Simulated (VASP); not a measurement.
# BMoPS2 (an interface model) in VASP: single point with r2SCAN

Aim: the single point of BMoPS2 (an interface model) with r2SCAN.

Program: VASP 6.6.1. These are calculated values, not measurements. Logs are shortened: lines on timing, memory, paths and dates and some standing lists are left out, and cuts for length are marked.

**1. The cell of the first run**

The cell holds layers of an interface, 5 atoms: a = 3.194 Å, b = 3.194 Å, c = 21.520 Å, α = 90.00°, β = 90.00°, γ = 120.00°.

**2. Single point, r2SCAN**

POSCAR

```
BMoPS2
1.0
    3.1935926810      0.0000000000      0.0000000000
   -1.5967963405      2.7657323911      0.0000000000
    0.0000000000      0.0000000000     21.5200000000
S Mo B P
2 1 1 1
Direct
    0.6666666667      0.3333333333      0.3463291535
    0.6666666667      0.3333333333      0.4903662032
    0.3333333333      0.6666666667      0.4183306434
    0.3333333333      0.6666666667      0.6556174529
    0.0000000000      0.0000000000      0.6553416771
```

INCAR.step1

```
SYSTEM = BMoPS2
  PREC = Accurate
  ENCUT = 460
  ISMEAR = 0
  SIGMA = 0.04
  LREAL = .FALSE.
  LASPH = .TRUE.
  NELM = 120
  LDIPOL = .TRUE.
  IDIPOL = 3
  DIPOL = 0.5 0.5 0.513
  NBANDS = 25
  GGA = PE
  ALGO = Normal
  EDIFF = 1E-5
  LWAVE = .TRUE.
  LCHARG = .FALSE.
  GGA_COMPAT = .FALSE.
  NELMDL = -8
```

INCAR.step2

```
SYSTEM = BMoPS2
  PREC = Accurate
  ENCUT = 460
  EDIFF = 1E-6
  ISMEAR = 0
  SIGMA = 0.04
  LREAL = .FALSE.
  LASPH = .TRUE.
  NELM = 120
  ALGO = Normal
  ISIF = 2
  LWAVE = .FALSE.
  LCHARG = .FALSE.
  LDIPOL = .TRUE.
  IDIPOL = 3
  DIPOL = 0.5 0.5 0.513
  METAGGA = R2SCAN
  LMIXTAU = .TRUE.
  NBANDS = 25
  ISTART = 1
  GGA_COMPAT = .FALSE.
```

KPOINTS

```
Automatic mesh
0
G
  12 12 1
  0 0 0
```

Potentials or basis: VASP PAW PBE potentials, release 64 (S, Mo_sv, B, P).

Started as:

```
$ cat potpaw_PBE.64/S/POTCAR potpaw_PBE.64/Mo_sv/POTCAR potpaw_PBE.64/B/POTCAR potpaw_PBE.64/P/POTCAR > POTCAR
$ cp INCAR.step1 INCAR
$ mpirun -np 1 vasp_std > vasp.out
$ cp INCAR.step2 INCAR
$ mpirun -np 1 vasp_std > vasp.out
```

OUTCAR:

```text
SYSTEM = BMoPS2
   PREC = Accurate
   ENCUT = 460
   EDIFF = 1E-6
   ISMEAR = 0
   LREAL = .FALSE.
   LASPH = .TRUE.
   NELM = 120
   ISIF = 2
   METAGGA = R2SCAN
   ISTART = 1

 ion  position               nearest neighbor table
   1  0.667  0.333  0.346-   3 2.41   3 2.41   3 2.41
   2  0.667  0.333  0.490-   3 2.41   3 2.41   3 2.41
   3  0.333  0.667  0.418-   1 2.41   1 2.41   1 2.41   2 2.41   2 2.41   2 2.41
   4  0.333  0.667  0.656-   5 1.84   5 1.84   5 1.84
   5  0.000  0.000  0.655-   4 1.84   4 1.84   4 1.84

  LATTYP: Found a hexagonal cell.
 ALAT       =     3.1935926810
 C/A-ratio  =     6.7384923970

  Lattice vectors:

 A1 = (   3.1935926810,   0.0000000000,   0.0000000000)
 A2 = (  -1.5967963405,   2.7657323911,   0.0000000000)
 A3 = (   0.0000000000,   0.0000000000,  21.5200000000)

Analysis of symmetry for initial positions (statically):
=====================================================================
 Subroutine PRICEL returns:
 Original cell was already a primitive cell.

 Routine SETGRP: Setting up the symmetry group for a
 hexagonal supercell.

 Subroutine GETGRP returns: Found  6 space group operations
 (whereof  6 operations were pure point group operations)
 out of a pool of 24 trial point group operations.

The static configuration has the point symmetry C_3v.

Analysis of symmetry for dynamics (positions and initial velocities):
=====================================================================
 Subroutine PRICEL returns:
 Original cell was already a primitive cell.

 Routine SETGRP: Setting up the symmetry group for a
 hexagonal supercell.

 Subroutine GETGRP returns: Found  6 space group operations
 (whereof  6 operations were pure point group operations)
 out of a pool of 24 trial point group operations.

The dynamic configuration has the point symmetry C_3v.

 Subroutine INISYM returns: Found  6 space group operations
 (whereof  6 operations are pure point group operations),
 and found     1 'primitive' translations

----------------------------------------------------------------------------------------

                                     Primitive cell

  volume of cell :     190.0780

  direct lattice vectors                    reciprocal lattice vectors
     3.193592681  0.000000000  0.000000000     0.313126970  0.180783940  0.000000000
    -1.596796341  2.765732391  0.000000000     0.000000000  0.361567881  0.000000000
     0.000000000  0.000000000 21.520000000     0.000000000  0.000000000  0.046468401

  length of vectors
     3.193592681  3.193592681 21.520000000     0.361567881  0.361567881  0.046468401

  position of ions in fractional coordinates (direct lattice)
     0.666666667  0.333333333  0.346329154
     0.666666667  0.333333333  0.490366203
     0.333333333  0.666666667  0.418330643
     0.333333333  0.666666667  0.655617453
     0.000000000  0.000000000  0.655341677

  ion indices of the primitive-cell ions
   primitive index   ion index
                 1           1
                 2           2
                 3           3
                 4           4
                 5           5

----------------------------------------------------------------------------------------

 KPOINTS: Automatic mesh

Automatic generation of k-mesh.
 Grid dimensions read from file:
 generate k-points for:   12   12    1

 Generating k-lattice:

  Cartesian coordinates                     Fractional coordinates (reciprocal lattice)
     0.026093914  0.015065328  0.000000000     0.083333333  0.000000000  0.000000000
     0.000000000  0.030130657  0.000000000     0.000000000  0.083333333  0.000000000
     0.000000000  0.000000000  0.046468401     0.000000000  0.000000000  1.000000000

  Length of vectors
     0.030130657  0.030130657  0.046468401

  Shift w.r.t. Gamma in fractional coordinates (k-lattice)
     0.000000000  0.000000000  0.000000000

 Subroutine IBZKPT returns following result:
 ===========================================

 Found     19 irreducible k-points:

 Following reciprocal coordinates:
            Coordinates               Weight
  0.000000  0.000000  0.000000      1.000000
  0.083333 -0.000000  0.000000      6.000000
  0.166667 -0.000000  0.000000      6.000000
  0.250000 -0.000000  0.000000      6.000000
  0.333333  0.000000  0.000000      6.000000
  0.416667 -0.000000  0.000000      6.000000
[... 11 lines left out ...]
  0.333333  0.250000  0.000000     12.000000
  0.333333  0.333333  0.000000      2.000000
   k-points           NKPTS =     19   k-points in BZ     NKDIM =     19   number of bands    NBANDS=     25
   number of dos      NEDOS =    301   number of ions     NIONS =      5
   total plane-waves  NPLWV =  92160
   dimension x,y,z NGX =    24 NGY =   24 NGZ =  160
   dimension x,y,z NGXF=    48 NGYF=   48 NGZF=  320
   ions per type =               2   1   1   1
   NGX,Y,Z   is equivalent  to a cutoff of  12.49, 12.49, 12.36 a.u.
   NGXF,Y,Z  is equivalent  to a cutoff of  24.99, 24.99, 24.72 a.u.
 SYSTEM =  BMoPS2
   PREC   = accura    normal or accurate (medium, high low for compatibility)
   ISTART =      1    job   : 0-new  1-cont  2-samecut
   ICHARG =      0    charge: 1-file 2-atom 10-const
   ISPIN  =      1    spin polarized calculation?
   LNONCOLLINEAR =      F non collinear calculations
   LSORBIT =      F    spin-orbit coupling
   LASPH  =      T    aspherical Exc in radial PAW
   ENCUT  =  460.0 eV  33.81 Ry    5.81 a.u.   5.58  5.58 37.63*2*pi/ulx,y,z
   NELM   =    120;   NELMIN=  2; NELMDL=  0     # of ELM steps
   EDIFF  = 0.1E-05   stopping-criterion for ELM
   LREAL  =      F    real-space projection
   EDIFFG = 0.1E-04   stopping-criterion for IOM
   NSW    =      0    number of steps for IOM
   IBRION =     -1    ionic relax: 0-MD 1-quasi-New 2-CG
   NFREE  =      0    steps in history (QN), initial steepest desc. (CG)
   ISIF   =      2    stress and relaxation
   ISYM   =      2    0-nonsym 1-usesym 2-fastsym
   POTIM  = 0.5000    time-step for ionic-motion
   TEBEG  =    0.0;   TEEND  =   0.0 temperature during run
   PSTRESS=    0.0 pullay stress
   NELECT =      34.0000    total number of electrons
   NUPDOWN=      -1.0000    fix difference up-down
   EMIN   =  10.00;   EMAX   =-10.00  energy-range for DOS
   EFERMI =   0.00;   METHOD = LEGACY
   ISMEAR =     0;   SIGMA  =   0.04  broadening in eV -4-tet -1-fermi 0-gaus
   EFERMI_NEDOS =   21; number of points for ismear=-14 and -15
   IALGO  =     38    algorithm
   IMIX   =      4    mixing-type and parameters
     AMIX     =   0.40;   BMIX     =  1.00
     AMIX_MAG =   1.60;   BMIX_MAG =  1.00
  volume/ion in A,a.u.               =      38.02       256.54
  Fermi-wavevector in a.u.,A,eV,Ry     =   0.922410  1.743101 11.576374  0.850839
  Thomas-Fermi vector in A             =   2.047933
   LORBIT       =      0    0 simple, 1 ext, 2 COOP (PROOUT), +10 PAW based schemes
   METAGGA = R2SCAN    functional components
   LHFCALC =     F    Hartree Fock is set to
   AEXX    =    0.0000 exact exchange contribution
   IVDW    =     0    specifies the selected vdW correction
   LEPSILON=     F    determine dielectric tensor
   LRPA    =     F    only Hartree local field effects (RPA)
 non-spin polarized calculation
 Gauss-broadening in eV      SIGMA  =   0.04
  energy-cutoff  :      460.00
  volume of cell :      190.08
 maximum number of plane-waves:      4347
 NGX is ok and might be reduce to    24
   NGX = 11   NGY = 11   NGZ = 75

 number of electron      33.9999999 magnetization

 dipolmoment           0.000000      0.000000     -0.009219 electrons x Angstroem

 Free energy of the ion-electron system (eV)
  ---------------------------------------------------
  ext. energy  EPLUGINS =         0.00000000
  ---------------------------------------------------
  free energy    TOTEN  =       -61.53228644 eV

  energy without entropy =      -61.53228644  energy(sigma->0) =      -61.53228644

 E-fermi :   0.1168     XC(G=0):  -5.2529

 val. band max:       -0.2531476090   @ k =   0.3333   0.3333   0.0000
 cond. band min:       0.7591935175   @ k =   0.3333   0.3333   0.0000
 fundamental gap:      1.0123411265
 Fermi energy:         0.1168085922

 k-point     1 :       0.0000    0.0000    0.0000
  band No.  band energies     occupation
      1     -63.7528      2.00000
      2     -37.1584      2.00000
      3     -36.9624      2.00000
      4     -36.9624      2.00000
      5     -15.7017      2.00000
      6     -14.7407      2.00000
[... 17 lines left out ...]
     24       4.8124      0.00000
     25       5.2035      0.00000

 k-point     2 :       0.0833   -0.0000    0.0000
  band No.  band energies     occupation
      1     -63.7501      2.00000
      2     -37.1530      2.00000
      3     -36.9890      2.00000
      4     -36.9684      2.00000
      5     -15.5962      2.00000
      6     -14.6289      2.00000
[... 17 lines left out ...]
     24       5.2733      0.00000
     25       5.3547      0.00000

 k-point     3 :       0.1667   -0.0000    0.0000
  band No.  band energies     occupation
      1     -63.7429      2.00000
      2     -37.1385      2.00000
      3     -37.0611      2.00000
      4     -36.9848      2.00000
      5     -15.2968      2.00000
      6     -14.3047      2.00000
[... 17 lines left out ...]
     24       5.7596      0.00000
     25       6.3149      0.00000

 k-point     4 :       0.2500   -0.0000    0.0000
  band No.  band energies     occupation
      1     -63.7329      2.00000
      2     -37.1583      2.00000
      3     -37.1185      2.00000
      4     -37.0071      2.00000
      5     -14.8554      2.00000
      6     -13.9838      2.00000
[... 17 lines left out ...]
     24       5.6380      0.00000
     25       6.3898      0.00000

 k-point     5 :       0.3333    0.0000    0.0000
  band No.  band energies     occupation
      1     -63.7230      2.00000
      2     -37.2542      2.00000
      3     -37.0984      2.00000
      4     -37.0293      2.00000
      5     -14.3632      2.00000
      6     -13.7888      2.00000
[... 17 lines left out ...]
     24       6.3978      0.00000
     25       7.0878      0.00000

 k-point     6 :       0.4167   -0.0000    0.0000
  band No.  band energies     occupation
      1     -63.7157      2.00000
      2     -37.3234      2.00000
      3     -37.0837      2.00000
      4     -37.0456      2.00000
      5     -13.9573      2.00000
      6     -13.6398      2.00000
[... 17 lines left out ...]
     24       6.1565      0.00000
     25       7.2882      0.00000
[... 253 lines left out ...]
 k-point    16 :       0.4167    0.1667    0.0000
  band No.  band energies     occupation
      1     -63.7107      2.00000
      2     -37.3172      2.00000
      3     -37.1120      2.00000
      4     -37.0736      2.00000
      5     -13.6742      2.00000
      6     -13.5111      2.00000
[... 17 lines left out ...]
     24       6.0698      0.00000
     25       7.7429      0.00000

 k-point    17 :       0.2500    0.2500    0.0000
  band No.  band energies     occupation
      1     -63.7130      2.00000
      2     -37.2777      2.00000
      3     -37.1250      2.00000
      4     -37.0783      2.00000
      5     -13.8216      2.00000
      6     -13.5601      2.00000
[... 17 lines left out ...]
     24       7.0345      0.00000
     25       7.6479      0.00000

 k-point    18 :       0.3333    0.2500    0.0000
  band No.  band energies     occupation
      1     -63.7093      2.00000
      2     -37.2827      2.00000
      3     -37.1635      2.00000
      4     -37.0710      2.00000
      5     -13.6040      2.00000
      6     -13.4675      2.00000
[... 17 lines left out ...]
     24       6.9100      0.00000
     25       7.0536      0.00000

 k-point    19 :       0.3333    0.3333    0.0000
  band No.  band energies     occupation
      1     -63.7080      2.00000
      2     -37.2544      2.00000
      3     -37.2079      2.00000
      4     -37.0683      2.00000
      5     -13.5256      2.00000
      6     -13.4286      2.00000
[... 17 lines left out ...]
     24       6.6731      0.00000
     25       7.2165      0.00000

------------------------ aborting loop because EDIFF is reached ----------------------------------------

 vacuum level on the upper side and lower side of the slab       (xc-potential included)        -0.017         0.180

  FORCE on cell =-STRESS in cart. coord.  units (eV):
  Direction    XX          YY          ZZ          XY          YZ          ZX
  --------------------------------------------------------------------------------------
  -------------------------------------------------------------------------------------
  Total       -0.0602478     -0.0602478     -0.0407795      0.0000000     -0.0000000      0.0000000
  in kB       -0.5078318     -0.5078318     -0.3437326      0.0000000     -0.0000000      0.0000000
  external PRESSURE =      -0.4531321 kB  Pullay stress =       0.0000000 kB

 VOLUME and BASIS-vectors are now :
 -----------------------------------------------------------------------------
  energy-cutoff  :      460.00
  volume of cell :      190.08
      direct lattice vectors                 reciprocal lattice vectors
     3.193592681  0.000000000  0.000000000     0.313126970  0.180783940  0.000000000
    -1.596796341  2.765732391  0.000000000     0.000000000  0.361567881  0.000000000
     0.000000000  0.000000000 21.520000000     0.000000000  0.000000000  0.046468401

 POSITION                                       TOTAL-FORCE (eV/Angst)
 -----------------------------------------------------------------------------------
      1.59680      0.92191      7.45300        -0.000000     -0.000000     -0.001575
      1.59680      0.92191     10.55268        -0.000000     -0.000000      0.001310
     -0.00000      1.84382      9.00248        -0.000000     -0.000000      0.000063
     -0.00000      1.84382     14.10889        -0.000000     -0.000000     -0.000342
      0.00000      0.00000     14.10295         0.000000      0.000000      0.000544
 -----------------------------------------------------------------------------------
    total drift:                                0.000001     -0.000001     -0.000427

  FREE ENERGIE OF THE ION-ELECTRON SYSTEM (eV)
  ---------------------------------------------------
  free  energy   TOTEN  =       -61.5322864449 eV

  energy  without entropy=      -61.5322864449  energy(sigma->0) =      -61.53228644

 vacuum level on the upper side and lower side of the slab         5.132         5.332
```

Run time: 5.5 min. Hardware: 1 thread of Intel Xeon Platinum 8488C (Sapphire Rapids), shared host; peak memory 0.37 GiB.

Results:

```yaml
Free_energy: -61.5323 eV
Band_gap_on_the_k_mesh: 1.01 eV
```

Caveat: the PAW data sets were made with another functional, which shifts forces and pressure a little.
